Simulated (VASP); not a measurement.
# CsBr (Pm-3m) in VASP: single point with PBEsol

Aim: the single point of CsBr with PBEsol.

All numbers are computed with VASP 6.6.1; they aren't measurements. Logs are shortened: lines on timing, memory, paths and dates and some standing lists are left out, and cuts for length are marked.

## 1. The cell of the first run

The structure is cubic, space group Pm-3m (No. 221). The conventional cell has a = 4.286 Å, b = 4.286 Å, c = 4.286 Å, α = 90.00°, β = 90.00°, γ = 90.00°. Within 4.9 Å of Cs (site symmetry m-3m) lie 8 Br at 3.71 Å and 6 Cs at 4.29 Å. Within 4.9 Å of Br (site symmetry m-3m) lie 8 Cs at 3.71 Å and 6 Br at 4.29 Å.

## 2. Single point, PBEsol

INCAR

```
PREC = Accurate
ENCUT = 520
EDIFF = 1E-7
ISMEAR = 0
SIGMA = 0.1
LREAL = Auto
LASPH = True
NELM = 80
ALGO = Normal
ISIF = 2
LWAVE = False
LCHARG = True
GGA = PS
LELF = True
LVHAR = True
NBANDS = 78
ISYM = 0
```

KPOINTS

```
regular mesh
0
Gamma
  1 1 1
```

POSCAR

```
CsBr
1.0
    8.5720000000      0.0000000000      0.0000000000
    0.0000000000     -8.5720000000      0.0000000000
    0.0000000000      0.0000000000     -8.5720000000
Cs Br
8 8
Direct
    0.0000000000      0.5000000000      0.5000000000
    0.0000000000      0.5000000000      0.0000000000
    0.0000000000      0.0000000000      0.5000000000
    0.0000000000      0.0000000000      0.0000000000
    0.5000000000      0.5000000000      0.5000000000
    0.5000000000      0.5000000000      0.0000000000
    0.5000000000      0.0000000000      0.5000000000
    0.5000000000      0.0000000000      0.0000000000
    0.2500000000      0.2500000000      0.2500000000
    0.2500000000      0.2500000000      0.7500000000
    0.2500000000      0.7500000000      0.2500000000
    0.2500000000      0.7500000000      0.7500000000
    0.7500000000      0.2500000000      0.2500000000
    0.7500000000      0.2500000000      0.7500000000
    0.7500000000      0.7500000000      0.2500000000
    0.7500000000      0.7500000000      0.7500000000
```

Potentials or basis: VASP PAW PBE potentials, release 64 (Cs_sv, Br).

Command:

```sh
> cat potpaw_PBE.64/Cs_sv/POTCAR potpaw_PBE.64/Br/POTCAR > POTCAR
> mpirun -np 1 vasp_gam > vasp.out
```

OUTCAR:

```text
PREC = Accurate
   ENCUT = 520
   EDIFF = 1E-7
   ISMEAR = 0
   LREAL = Auto
   LASPH = True
   NELM = 80
   ISIF = 2
   GGA = PS
   ISYM = 0

 ion  position               nearest neighbor table
   1  0.000  0.500  0.500-
   2  0.000  0.500  0.000-
   3  0.000  0.000  0.500-
   4  0.000  0.000  0.000-
   5  0.500  0.500  0.500-
   6  0.500  0.500  0.000-
[... 8 lines left out ...]
  15  0.750  0.750  0.250-
  16  0.750  0.750  0.750-

IMPORTANT INFORMATION: All symmetrisations will be switched off!
NOSYMM: (Re-)initialisation of all symmetry stuff for point group C_1.

----------------------------------------------------------------------------------------

                                     Primitive cell

  volume of cell :     629.8636

  direct lattice vectors                    reciprocal lattice vectors
     8.572000000  0.000000000  0.000000000     0.116658889  0.000000000  0.000000000
     0.000000000 -8.572000000  0.000000000     0.000000000 -0.116658889  0.000000000
     0.000000000  0.000000000 -8.572000000     0.000000000  0.000000000 -0.116658889

  length of vectors
     8.572000000  8.572000000  8.572000000     0.116658889  0.116658889  0.116658889

  position of ions in fractional coordinates (direct lattice)
     0.000000000  0.500000000  0.500000000
     0.000000000  0.500000000  0.000000000
     0.000000000  0.000000000  0.500000000
     0.000000000  0.000000000  0.000000000
     0.500000000  0.500000000  0.500000000
     0.500000000  0.500000000  0.000000000
[... 8 lines left out ...]
     0.750000000  0.750000000  0.250000000
     0.750000000  0.750000000  0.750000000

  ion indices of the primitive-cell ions
   primitive index   ion index
                 1           1
                 2           2
                 3           3
                 4           4
                 5           5
                 6           6
[... 8 lines left out ...]
                15          15
                16          16

----------------------------------------------------------------------------------------

 KPOINTS: regular mesh

Automatic generation of k-mesh.
 Grid dimensions read from file:
 generate k-points for:    1    1    1

 Generating k-lattice:

  Cartesian coordinates                     Fractional coordinates (reciprocal lattice)
     0.116658889  0.000000000  0.000000000     1.000000000  0.000000000  0.000000000
     0.000000000 -0.116658889  0.000000000     0.000000000  1.000000000  0.000000000
     0.000000000  0.000000000 -0.116658889     0.000000000  0.000000000  1.000000000

  Length of vectors
     0.116658889  0.116658889  0.116658889

  Shift w.r.t. Gamma in fractional coordinates (k-lattice)
     0.000000000  0.000000000  0.000000000

 Subroutine IBZKPT returns following result:
 ===========================================

 Found      1 irreducible k-points:

 Following reciprocal coordinates:
            Coordinates               Weight
  0.000000  0.000000  0.000000      1.000000
   k-points           NKPTS =      1   k-points in BZ     NKDIM =      1   number of bands    NBANDS=     78
   number of dos      NEDOS =    301   number of ions     NIONS =     16
   total plane-waves  NPLWV = 262144
   dimension x,y,z NGX =    64 NGY =   64 NGZ =   64
   dimension x,y,z NGXF=   128 NGYF=  128 NGZF=  128
   ions per type =               8   8
   NGX,Y,Z   is equivalent  to a cutoff of  12.41, 12.41, 12.41 a.u.
   NGXF,Y,Z  is equivalent  to a cutoff of  24.82, 24.82, 24.82 a.u.
 SYSTEM =  unknown system
   PREC   = accura    normal or accurate (medium, high low for compatibility)
   ISTART =      0    job   : 0-new  1-cont  2-samecut
   ICHARG =      2    charge: 1-file 2-atom 10-const
   ISPIN  =      1    spin polarized calculation?
   LNONCOLLINEAR =      F non collinear calculations
   LSORBIT =      F    spin-orbit coupling
   LASPH  =      T    aspherical Exc in radial PAW
   ENCUT  =  520.0 eV  38.22 Ry    6.18 a.u.  15.94 15.94 15.94*2*pi/ulx,y,z
   NELM   =     80;   NELMIN=  2; NELMDL= -5     # of ELM steps
   EDIFF  = 0.1E-06   stopping-criterion for ELM
   LREAL  =      T    real-space projection
   EDIFFG = 0.1E-05   stopping-criterion for IOM
   NSW    =      0    number of steps for IOM
   IBRION =     -1    ionic relax: 0-MD 1-quasi-New 2-CG
   NFREE  =      0    steps in history (QN), initial steepest desc. (CG)
   ISIF   =      2    stress and relaxation
   ISYM   =      0    0-nonsym 1-usesym 2-fastsym
   POTIM  = 0.5000    time-step for ionic-motion
   TEBEG  =    0.0;   TEEND  =   0.0 temperature during run
   PSTRESS=    0.0 pullay stress
   NELECT =     128.0000    total number of electrons
   NUPDOWN=      -1.0000    fix difference up-down
   EMIN   =  10.00;   EMAX   =-10.00  energy-range for DOS
   EFERMI =   0.00;   METHOD = LEGACY
   ISMEAR =     0;   SIGMA  =   0.10  broadening in eV -4-tet -1-fermi 0-gaus
   EFERMI_NEDOS =   21; number of points for ismear=-14 and -15
   IALGO  =     38    algorithm
   IMIX   =      4    mixing-type and parameters
     AMIX     =   0.40;   BMIX     =  1.00
     AMIX_MAG =   1.60;   BMIX_MAG =  1.00
  volume/ion in A,a.u.               =      39.37       265.66
  Fermi-wavevector in a.u.,A,eV,Ry     =   0.962489  1.818841 12.604247  0.926386
  Thomas-Fermi vector in A             =   2.091953
   LORBIT       =      0    0 simple, 1 ext, 2 COOP (PROOUT), +10 PAW based schemes
   GGA     = PS    functional components
   LHFCALC =     F    Hartree Fock is set to
   AEXX    =    0.0000 exact exchange contribution
   IVDW    =     0    specifies the selected vdW correction
   LEPSILON=     F    determine dielectric tensor
   LRPA    =     F    only Hartree local field effects (RPA)
 non-spin polarized calculation
 Gauss-broadening in eV      SIGMA  =   0.10
  energy-cutoff  :      520.00
  volume of cell :      629.86
 maximum number of plane-waves:      8536
 NGX is ok and might be reduce to    64
   NGX = 31   NGY = 31   NGZ = 31

 number of electron     127.9999988 magnetization

 Free energy of the ion-electron system (eV)
  ---------------------------------------------------
  ext. energy  EPLUGINS =         0.00000000
  ---------------------------------------------------
  free energy    TOTEN  =       -49.38282385 eV

  energy without entropy =      -49.38282385  energy(sigma->0) =      -49.38282385

 E-fermi :   0.2347     XC(G=0):  -8.2478

 val. band max:       -0.3117244506   @ k =   0.0000   0.0000   0.0000
 cond. band min:       3.9548186582   @ k =   0.0000   0.0000   0.0000
 fundamental gap:      4.2665431089
 Fermi energy:         0.2347475788

 k-point     1 :       0.0000    0.0000    0.0000
  band No.  band energies     occupation
      1     -20.1786      2.00000
      2     -20.1241      2.00000
      3     -20.1241      2.00000
      4     -20.1241      2.00000
      5     -20.0774      2.00000
      6     -20.0774      2.00000
[... 68 lines left out ...]
     75       5.4297      0.00000
     76       5.4297      0.00000
 [bands above 76 left out]

------------------------ aborting loop because EDIFF is reached ----------------------------------------

  FORCE on cell =-STRESS in cart. coord.  units (eV):
  Direction    XX          YY          ZZ          XY          YZ          ZX
  --------------------------------------------------------------------------------------
  -------------------------------------------------------------------------------------
  Total        2.2675627      2.2675539      2.2675167      0.0000095     -0.0000007     -0.0000098
  in kB        5.7679753      5.7679530      5.7678584      0.0000242     -0.0000017     -0.0000249
  external PRESSURE =       5.7679289 kB  Pullay stress =       0.0000000 kB

 VOLUME and BASIS-vectors are now :
 -----------------------------------------------------------------------------
  energy-cutoff  :      520.00
  volume of cell :      629.86
      direct lattice vectors                 reciprocal lattice vectors
     8.572000000  0.000000000  0.000000000     0.116658889  0.000000000  0.000000000
     0.000000000 -8.572000000  0.000000000     0.000000000 -0.116658889  0.000000000
     0.000000000  0.000000000 -8.572000000     0.000000000  0.000000000 -0.116658889

 POSITION                                       TOTAL-FORCE (eV/Angst)
 -----------------------------------------------------------------------------------
      0.00000     -4.28600     -4.28600         0.000003     -0.000001     -0.000003
      0.00000     -4.28600      0.00000         0.000005     -0.000001      0.000001
      0.00000      0.00000     -4.28600         0.000005     -0.000001     -0.000002
      0.00000      0.00000      0.00000         0.000005     -0.000000     -0.000001
      4.28600     -4.28600     -4.28600         0.000002     -0.000000     -0.000003
      4.28600     -4.28600      0.00000        -0.000002      0.000000     -0.000001
[... 8 lines left out ...]
      6.42900     -6.42900     -2.14300        -0.000002      0.000002      0.000011
      6.42900     -6.42900     -6.42900         0.000004      0.000006     -0.000004
 -----------------------------------------------------------------------------------
    total drift:                               -0.000020      0.000067      0.000085

  FREE ENERGIE OF THE ION-ELECTRON SYSTEM (eV)
  ---------------------------------------------------
  free  energy   TOTEN  =       -49.3828238464 eV

  energy  without entropy=      -49.3828238464  energy(sigma->0) =      -49.38282385
```

It took 2 min on 1 thread of AMD EPYC 7R13 (Zen 3), shared host; peak memory 0.47 GiB.

Results:

```yaml
Free_energy: -49.3828 eV
Pressure: 0.6 GPa
Band_gap_on_the_k_mesh: 4.27 eV
```

Caveat: the k points lie up to 0.73 Å⁻¹ apart; the PAW data sets were made with another functional, which shifts forces and pressure a little; spin-orbit coupling is left out, which moves the levels of the heavy elements. A k mesh can miss the band edges.
